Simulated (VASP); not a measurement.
Input of a VASP 6.6.1 run:

INCAR

```
SYSTEM = NaW
ALGO = Normal
EDIFF = 1E-7
ENCUT = 520
GGA = PE
ISIF = 2
ISMEAR = 0
LASPH = .TRUE.
LCHARG = .FALSE.
LREAL = .FALSE.
LWAVE = .FALSE.
NBANDS = 18
NELM = 100
PREC = Accurate
SIGMA = 0.1
```

Contents of KPOINTS:

```
k-points
0
G
  4 4 4
  0 0 0
```

File POSCAR:

```
NaW
1.0
    4.1863777100      0.0000000000      0.0000000000
    0.0000000000      4.1863777100      0.0000000000
    0.0000000000      0.0000000000      4.3980454400
Na W
1 1
Direct
    0.5000000000      0.5000000000      0.1495822000
    0.5000000000      0.5000000000      0.5455780200
```

Potentials or basis: VASP PAW PBE potentials, release 64 (Na_pv, W_sv).

Command:

```bash
$ cat potpaw_PBE.64/Na_pv/POTCAR potpaw_PBE.64/W_sv/POTCAR > POTCAR
$ mpirun -np 1 vasp_std > vasp.out
```

(1) What does it give for the band gap on the k mesh?

(2) Predict the pressure.

Results:

(1) zero (an odd number of electrons rules out a gap without spin polarisation).

(2) 19.1 GPa.

Caveat: the k points lie up to 0.38 Å⁻¹ apart, too coarse for converged energies and pressures of a metal; atoms lie so close that the PAW spheres overlap strongly, which falsifies energies and pressures; spin-orbit coupling is left out, which moves the levels of the heavy elements; forces of over 1 eV/Å act on the atoms, so gaps and moduli don't describe the material at rest.

Run time: the PBE single point behind this (2 atoms in its input) took 8.7 s of wall time on one MPI rank of Intel Xeon 6975P-C (Granite Rapids). The host was shared, so the time is rough.
